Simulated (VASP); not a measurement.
# CsI (Fm-3m) in VASP: further runs

Runs on CsI. Level: PBEsol. Tasks: single point.

Everything below comes from runs of VASP 6.6.1. Logs are shortened: lines on timing, memory, paths and dates and some standing lists are left out, and cuts for length are marked.

### 1 The cell of the first run

It takes space group Fm-3m (No. 225, cubic). Conventional cell: a = 8.030 Å, b = 8.030 Å, c = 8.030 Å, α = 90.00°, β = 90.00°, γ = 90.00°. Cs (site symmetry m-3m) has 6 I at 4.01 Å within 5.3 Å. I (site symmetry m-3m) has 6 Cs at 4.01 Å within 5.3 Å.

### 2 Single point, PBEsol

File INCAR:

```
ALGO = Normal ; EDIFF = 1E-6
ENCUT = 500 ; GGA = PS
GGA_COMPAT = False ; ISIF = 2
ISMEAR = 0 ; LASPH = True
LCHARG = False ; LREAL = False
LWAVE = False ; NBANDS = 15
NELM = 120 ; PREC = Accurate
SIGMA = 0.02
```

File KPOINTS:

```
k-points
0
Gamma
  6 6 6
```

File POSCAR:

```
CsI
1.0
    0.0000000000      4.0147814312      4.0147814312
    4.0147814312      0.0000000000      4.0147814312
    4.0147814312      4.0147814312      0.0000000000
Cs I
1 1
Direct
    0.0000000000      0.0000000000      0.0000000000
    0.5000000000      0.5000000000      0.5000000000
```

Potentials or basis: VASP PAW PBE potentials, release 64 (Cs_sv, I).

Started as:

```sh
> cat potpaw_PBE.64/Cs_sv/POTCAR potpaw_PBE.64/I/POTCAR > POTCAR
> mpirun -np 1 vasp_std > vasp.out
```

OUTCAR:

```text
EDIFF = 1E-6
   ENCUT = 500
   GGA = PS
   ISIF = 2
   ISMEAR = 0
   LASPH = True
   LREAL = False
   NELM = 120
   PREC = Accurate

 ion  position               nearest neighbor table
   1  0.000  0.000  0.000-
   2  0.500  0.500  0.500-

  LATTYP: Found a face centered cubic cell.
 ALAT       =     8.0295628624

  Lattice vectors:

 A1 = (   0.0000000000,   4.0147814312,   4.0147814312)
 A2 = (   4.0147814312,   0.0000000000,   4.0147814312)
 A3 = (   4.0147814312,   4.0147814312,   0.0000000000)

Analysis of symmetry for initial positions (statically):
=====================================================================
 Subroutine PRICEL returns:
 Original cell was already a primitive cell.

 Routine SETGRP: Setting up the symmetry group for a
 face centered cubic supercell.

 Subroutine GETGRP returns: Found 48 space group operations
 (whereof 48 operations were pure point group operations)
 out of a pool of 48 trial point group operations.

The static configuration has the point symmetry O_h .

Analysis of symmetry for dynamics (positions and initial velocities):
=====================================================================
 Subroutine PRICEL returns:
 Original cell was already a primitive cell.

 Routine SETGRP: Setting up the symmetry group for a
 face centered cubic supercell.

 Subroutine GETGRP returns: Found 48 space group operations
 (whereof 48 operations were pure point group operations)
 out of a pool of 48 trial point group operations.

The dynamic configuration has the point symmetry O_h .

 Subroutine INISYM returns: Found 48 space group operations
 (whereof 48 operations are pure point group operations),
 and found     1 'primitive' translations

----------------------------------------------------------------------------------------

                                     Primitive cell

  volume of cell :     129.4243

  direct lattice vectors                    reciprocal lattice vectors
     0.000000000  4.014781431  4.014781431    -0.124539781  0.124539781  0.124539781
     4.014781431  0.000000000  4.014781431     0.124539781 -0.124539781  0.124539781
     4.014781431  4.014781431  0.000000000     0.124539781  0.124539781 -0.124539781

  length of vectors
     5.677758350  5.677758350  5.677758350     0.215709228  0.215709228  0.215709228

  position of ions in fractional coordinates (direct lattice)
     0.000000000  0.000000000  0.000000000
     0.500000000  0.500000000  0.500000000

  ion indices of the primitive-cell ions
   primitive index   ion index
                 1           1
                 2           2

----------------------------------------------------------------------------------------

 KPOINTS: k-points

Automatic generation of k-mesh.
 Grid dimensions read from file:
 generate k-points for:    6    6    6

 Generating k-lattice:

  Cartesian coordinates                     Fractional coordinates (reciprocal lattice)
    -0.020756630  0.020756630  0.020756630     0.166666667  0.000000000  0.000000000
     0.020756630 -0.020756630  0.020756630     0.000000000  0.166666667  0.000000000
     0.020756630  0.020756630 -0.020756630     0.000000000  0.000000000  0.166666667

  Length of vectors
     0.035951538  0.035951538  0.035951538

  Shift w.r.t. Gamma in fractional coordinates (k-lattice)
     0.000000000  0.000000000  0.000000000

 Subroutine IBZKPT returns following result:
 ===========================================

 Found     16 irreducible k-points:

 Following reciprocal coordinates:
            Coordinates               Weight
  0.000000  0.000000  0.000000      1.000000
  0.166667  0.000000  0.000000      8.000000
  0.333333  0.000000  0.000000      8.000000
  0.500000  0.000000  0.000000      4.000000
  0.166667  0.166667  0.000000      6.000000
  0.333333  0.166667  0.000000     24.000000
[... 8 lines left out ...]
 -0.333333  0.333333  0.166667     24.000000
 -0.333333  0.500000  0.166667     12.000000
   k-points           NKPTS =     16   k-points in BZ     NKDIM =     16   number of bands    NBANDS=     15
   number of dos      NEDOS =    301   number of ions     NIONS =      2
   total plane-waves  NPLWV =  74088
   dimension x,y,z NGX =    42 NGY =   42 NGZ =   42
   dimension x,y,z NGXF=    84 NGYF=   84 NGZF=   84
   ions per type =               1   1
   NGX,Y,Z   is equivalent  to a cutoff of  12.30, 12.30, 12.30 a.u.
   NGXF,Y,Z  is equivalent  to a cutoff of  24.60, 24.60, 24.60 a.u.
 SYSTEM =  unknown system
   PREC   = accura    normal or accurate (medium, high low for compatibility)
   ISTART =      0    job   : 0-new  1-cont  2-samecut
   ICHARG =      2    charge: 1-file 2-atom 10-const
   ISPIN  =      1    spin polarized calculation?
   LNONCOLLINEAR =      F non collinear calculations
   LSORBIT =      F    spin-orbit coupling
   LASPH  =      T    aspherical Exc in radial PAW
   ENCUT  =  500.0 eV  36.75 Ry    6.06 a.u.  10.35 10.35 10.35*2*pi/ulx,y,z
   NELM   =    120;   NELMIN=  2; NELMDL= -5     # of ELM steps
   EDIFF  = 0.1E-05   stopping-criterion for ELM
   LREAL  =      F    real-space projection
   EDIFFG = 0.1E-04   stopping-criterion for IOM
   NSW    =      0    number of steps for IOM
   IBRION =     -1    ionic relax: 0-MD 1-quasi-New 2-CG
   NFREE  =      0    steps in history (QN), initial steepest desc. (CG)
   ISIF   =      2    stress and relaxation
   ISYM   =      2    0-nonsym 1-usesym 2-fastsym
   POTIM  = 0.5000    time-step for ionic-motion
   TEBEG  =    0.0;   TEEND  =   0.0 temperature during run
   PSTRESS=    0.0 pullay stress
   NELECT =      16.0000    total number of electrons
   NUPDOWN=      -1.0000    fix difference up-down
   EMIN   =  10.00;   EMAX   =-10.00  energy-range for DOS
   EFERMI =   0.00;   METHOD = LEGACY
   ISMEAR =     0;   SIGMA  =   0.02  broadening in eV -4-tet -1-fermi 0-gaus
   EFERMI_NEDOS =   21; number of points for ismear=-14 and -15
   IALGO  =     38    algorithm
   IMIX   =      4    mixing-type and parameters
     AMIX     =   0.40;   BMIX     =  1.00
     AMIX_MAG =   1.60;   BMIX_MAG =  1.00
  volume/ion in A,a.u.               =      64.71       436.70
  Fermi-wavevector in a.u.,A,eV,Ry     =   0.815536  1.541139  9.049212  0.665098
  Thomas-Fermi vector in A             =   1.925641
   LORBIT       =      0    0 simple, 1 ext, 2 COOP (PROOUT), +10 PAW based schemes
   GGA     = PS    functional components
   LHFCALC =     F    Hartree Fock is set to
   AEXX    =    0.0000 exact exchange contribution
   IVDW    =     0    specifies the selected vdW correction
   LEPSILON=     F    determine dielectric tensor
   LRPA    =     F    only Hartree local field effects (RPA)
 non-spin polarized calculation
 Gauss-broadening in eV      SIGMA  =   0.02
  energy-cutoff  :      500.00
  volume of cell :      129.42
 maximum number of plane-waves:      3306
 NGX is ok and might be reduce to    42
   NGX = 21   NGY = 21   NGZ = 21

 number of electron      16.0000000 magnetization

 Free energy of the ion-electron system (eV)
  ---------------------------------------------------
  ext. energy  EPLUGINS =         0.00000000
  ---------------------------------------------------
  free energy    TOTEN  =        -5.70424599 eV

  energy without entropy =       -5.70424599  energy(sigma->0) =       -5.70424599

 E-fermi :  -1.0563     XC(G=0):  -6.5440

 val. band max:       -1.1821145312   @ k =   0.0000   0.0000   0.0000
 cond. band min:       2.4545846534   @ k =   0.0000   0.0000   0.0000
 fundamental gap:      3.6366991847
 Fermi energy:        -1.0563402058

 k-point     1 :       0.0000    0.0000    0.0000
  band No.  band energies     occupation
      1     -21.3037      2.00000
      2     -11.3362      2.00000
      3      -8.0707      2.00000
      4      -8.0707      2.00000
      5      -8.0707      2.00000
      6      -1.1821      2.00000
      7      -1.1821      2.00000
      8      -1.1821      2.00000
      9       2.4546      0.00000
     10       4.4349      0.00000
     11       4.4349      0.00000
     12       4.4349      0.00000
     13       4.9251      0.00000
     14       4.9251      0.00000
     15       7.4400      0.00000

 k-point     2 :       0.1667    0.0000    0.0000
  band No.  band energies     occupation
      1     -21.3026      2.00000
      2     -11.3420      2.00000
      3      -8.0717      2.00000
      4      -8.0717      2.00000
      5      -8.0651      2.00000
      6      -1.3854      2.00000
      7      -1.2537      2.00000
      8      -1.2537      2.00000
      9       2.9363      0.00000
     10       4.3933      0.00000
     11       4.6707      0.00000
     12       4.6707      0.00000
     13       5.2476      0.00000
     14       5.2476      0.00000
     15       8.1008      0.00000

 k-point     3 :       0.3333    0.0000    0.0000
  band No.  band energies     occupation
      1     -21.3003      2.00000
      2     -11.3536      2.00000
      3      -8.0736      2.00000
      4      -8.0736      2.00000
      5      -8.0542      2.00000
      6      -1.7153      2.00000
      7      -1.3874      2.00000
      8      -1.3874      2.00000
      9       3.9325      0.00000
     10       4.5724      0.00000
     11       5.3245      0.00000
     12       5.3245      0.00000
     13       6.0723      0.00000
     14       6.0723      0.00000
     15       7.6286      0.00000

 k-point     4 :       0.5000    0.0000    0.0000
  band No.  band energies     occupation
      1     -21.2992      2.00000
      2     -11.3593      2.00000
      3      -8.0745      2.00000
      4      -8.0745      2.00000
      5      -8.0488      2.00000
      6      -1.8555      2.00000
      7      -1.4501      2.00000
      8      -1.4501      2.00000
      9       4.4339      0.00000
     10       4.8958      0.00000
     11       5.9519      0.00000
     12       5.9519      0.00000
     13       6.7932      0.00000
     14       6.7932      0.00000
     15       7.0824      0.00000
[... 163 lines left out ...]
 k-point    14 :       0.5000    0.3333    0.1667
  band No.  band energies     occupation
      1     -21.2989      2.00000
      2     -11.3368      2.00000
      3      -8.1204      2.00000
      4      -8.1056      2.00000
      5      -8.0693      2.00000
      6      -1.6459      2.00000
      7      -1.4137      2.00000
      8      -1.3253      2.00000
      9       4.0097      0.00000
     10       4.2882      0.00000
     11       5.5761      0.00000
     12       5.9999      0.00000
     13       6.1309      0.00000
     14       6.3789      0.00000
     15       7.0225      0.00000

 k-point    15 :      -0.3333    0.3333    0.1667
  band No.  band energies     occupation
      1     -21.2982      2.00000
      2     -11.3336      2.00000
      3      -8.1316      2.00000
      4      -8.1276      2.00000
      5      -8.0620      2.00000
      6      -1.6209      2.00000
      7      -1.4121      2.00000
      8      -1.4112      2.00000
      9       4.4272      0.00000
     10       4.5439      0.00000
     11       5.4241      0.00000
     12       5.4695      0.00000
     13       6.4773      0.00000
     14       7.0315      0.00000
     15       7.1750      0.00000

 k-point    16 :      -0.3333    0.5000    0.1667
  band No.  band energies     occupation
      1     -21.2978      2.00000
      2     -11.3213      2.00000
      3      -8.1671      2.00000
      4      -8.1333      2.00000
      5      -8.0753      2.00000
      6      -1.4767      2.00000
      7      -1.4423      2.00000
      8      -1.3470      2.00000
      9       3.8395      0.00000
     10       4.9013      0.00000
     11       5.1271      0.00000
     12       5.5432      0.00000
     13       6.2968      0.00000
     14       6.8836      0.00000
     15       7.5394      0.00000

------------------------ aborting loop because EDIFF is reached ----------------------------------------

  FORCE on cell =-STRESS in cart. coord.  units (eV):
  Direction    XX          YY          ZZ          XY          YZ          ZX
  --------------------------------------------------------------------------------------
  -------------------------------------------------------------------------------------
  Total       -0.8029018     -0.8029018     -0.8029018      0.0000000      0.0000000     -0.0000000
  in kB       -9.9393346     -9.9393346     -9.9393346      0.0000000      0.0000000     -0.0000000
  external PRESSURE =      -9.9393346 kB  Pullay stress =       0.0000000 kB

 VOLUME and BASIS-vectors are now :
 -----------------------------------------------------------------------------
  energy-cutoff  :      500.00
  volume of cell :      129.42
      direct lattice vectors                 reciprocal lattice vectors
     0.000000000  4.014781431  4.014781431    -0.124539781  0.124539781  0.124539781
     4.014781431  0.000000000  4.014781431     0.124539781 -0.124539781  0.124539781
     4.014781431  4.014781431  0.000000000     0.124539781  0.124539781 -0.124539781

 POSITION                                       TOTAL-FORCE (eV/Angst)
 -----------------------------------------------------------------------------------
      0.00000      0.00000      0.00000         0.000000      0.000000      0.000000
      4.01478      4.01478      4.01478        -0.000000     -0.000000     -0.000000
 -----------------------------------------------------------------------------------
    total drift:                               -0.000000     -0.000000     -0.000000

  FREE ENERGIE OF THE ION-ELECTRON SYSTEM (eV)
  ---------------------------------------------------
  free  energy   TOTEN  =        -5.7042459877 eV

  energy  without entropy=       -5.7042459877  energy(sigma->0) =       -5.70424599
```

Run time: 33 s. Hardware: 1 thread of Intel Xeon 6975P-C (Granite Rapids), shared host; peak memory 0.26 GiB.

Results:

* Free energy: -5.7042 eV
* Pressure: -1.0 GPa
* Band gap on the k mesh: 3.64 eV, direct

Levels at points of the mesh, in eV from the valence-band top:
```tsv
k point	band 5	band 6	band 7	band 8	band 9	band 10	band 11	band 12
(0.00, 0.00, 0.00)	-6.89	0.00	0.00	0.00	3.64	5.62	5.62	5.62
(0.50, 0.00, 0.00)	-6.87	-0.67	-0.27	-0.27	5.62	6.08	7.13	7.13
(0.50, 0.50, 0.00)	-6.93	-0.29	-0.10	-0.10	4.50	5.55	6.81	7.03
```

Caveat: the PAW data sets were made with another functional, which shifts forces and pressure a little; spin-orbit coupling is left out, which moves the levels of the heavy elements. A k mesh can miss the band edges.

### 3 Single point, PBEsol

File INCAR:

```
SYSTEM = CsI
ALGO     = Normal         ! electronic algorithm
EDIFF    = 1E-6           ! SCF threshold, eV
ENCUT    = 500            ! plane-wave cutoff, eV
GGA      = PS             ! functional
GGA_COMPAT= .FALSE.      
ISIF     = 2              ! what is computed and relaxed
ISMEAR   = 0              ! smearing method
LASPH    = .TRUE.         ! aspherical terms in the spheres
LCHARG   = .FALSE.        ! write CHGCAR
LREAL    = .FALSE.        ! projectors in reciprocal space
LWAVE    = .FALSE.        ! write WAVECAR
NBANDS   = 15             ! bands
NELM     = 120            ! most SCF steps
PREC     = Accurate       ! precision mode
SIGMA    = 0.02           ! smearing width, eV
```

File KPOINTS:

```
k-points
0
G
  6 6 6
  0 0 0
```

POSCAR is that of step 2.

Potentials or basis: VASP PAW PBE potentials, release 64 (Cs_sv, I).

Started as:

```sh
> cat potpaw_PBE.64/Cs_sv/POTCAR potpaw_PBE.64/I/POTCAR > POTCAR
> mpirun -np 1 vasp_std > vasp.out
```

Run time: 26 s. Hardware: 1 thread of Intel Xeon 6975P-C (Granite Rapids), shared host; peak memory 0.26 GiB.

The run converged. Its results:

- Free energy: -5.7042 eV
- Pressure: -1.0 GPa
- Band gap on the k mesh: 3.64 eV, direct

Levels at points of the mesh, in eV from the valence-band top:
```csv
k point,band 6,band 7,band 8,band 9,band 10,band 11
"(0.00, 0.00, 0.00)",0.00,0.00,0.00,3.64,5.62,5.62
"(0.50, 0.00, 0.00)",-0.67,-0.27,-0.27,5.62,6.08,7.13
"(0.50, 0.50, 0.00)",-0.29,-0.10,-0.10,4.50,5.55,6.81
```

Caveat: the PAW data sets were made with another functional, which shifts forces and pressure a little; spin-orbit coupling is left out, which moves the levels of the heavy elements.

### 4 Single point, PBEsol

This run uses another cell than the first one, of 21.88 Å³/atom, 0.338 times its volume.

File INCAR:

```
PREC     = Accurate       # precision mode
ENCUT    = 500            # plane-wave cutoff, eV
EDIFF    = 1E-6           # SCF threshold, eV
ISMEAR   = 0              # smearing method
SIGMA    = 0.01           # smearing width, eV
LREAL    = False          # projectors in reciprocal space
LASPH    = True           # aspherical terms in the spheres
NELM     = 120            # most SCF steps
ALGO     = Normal         # electronic algorithm
ISIF     = 2              # what is computed and relaxed
LWAVE    = False          # write WAVECAR
LCHARG   = True           # write CHGCAR
GGA      = PS             # functional
LELF     = True           # ELF
LVHAR    = True         
NBANDS   = 15             # bands
GGA_COMPAT= False
```

File KPOINTS:

```
Automatic mesh
0
Gamma
  10 10 10
```

File POSCAR:

```
CsI
1.0
    0.0000000000      2.7968127521      2.7968127521
    2.7968127521      0.0000000000      2.7968127521
    2.7968127521      2.7968127521      0.0000000000
Cs I
1 1
Direct
    0.0000000000      0.0000000000      0.0000000000
    0.5000000000      0.5000000000      0.5000000000
```

Started as:

```sh
> cat potpaw_PBE.64/Cs_sv/POTCAR potpaw_PBE.64/I/POTCAR > POTCAR
> mpirun -np 1 vasp_std > vasp.out
```

Run time: 24 s. Hardware: 1 thread of Intel Xeon 6975P-C (Granite Rapids), shared host; peak memory 0.18 GiB.

The run converged. Its results:

```
Free energy            : 2.8644 eV
Pressure               : 91.4 GPa
Band gap on the k mesh : zero (band 8 reaches 9.89 eV, above the bottom of band 9 at 8.99 eV)
```

Levels at points of the mesh, in eV from the Fermi level:
```
           k point  band 5  band 6  band 7  band 8  band 9  band 10  band 11  band 12
(0.00, 0.00, 0.00)   -9.24   -1.63   -1.63   -1.63    1.49     1.49     1.49     3.38
(0.50, 0.00, 0.00)   -6.62   -5.31   -4.90   -4.90    4.99     6.05     6.33     6.33
(0.50, 0.50, 0.00)  -10.70   -1.44   -0.32   -0.32    0.87     5.61     8.85     9.06
```

Caveat: the PAW data sets were made with another functional, which shifts forces and pressure a little; spin-orbit coupling is left out, which moves the levels of the heavy elements.
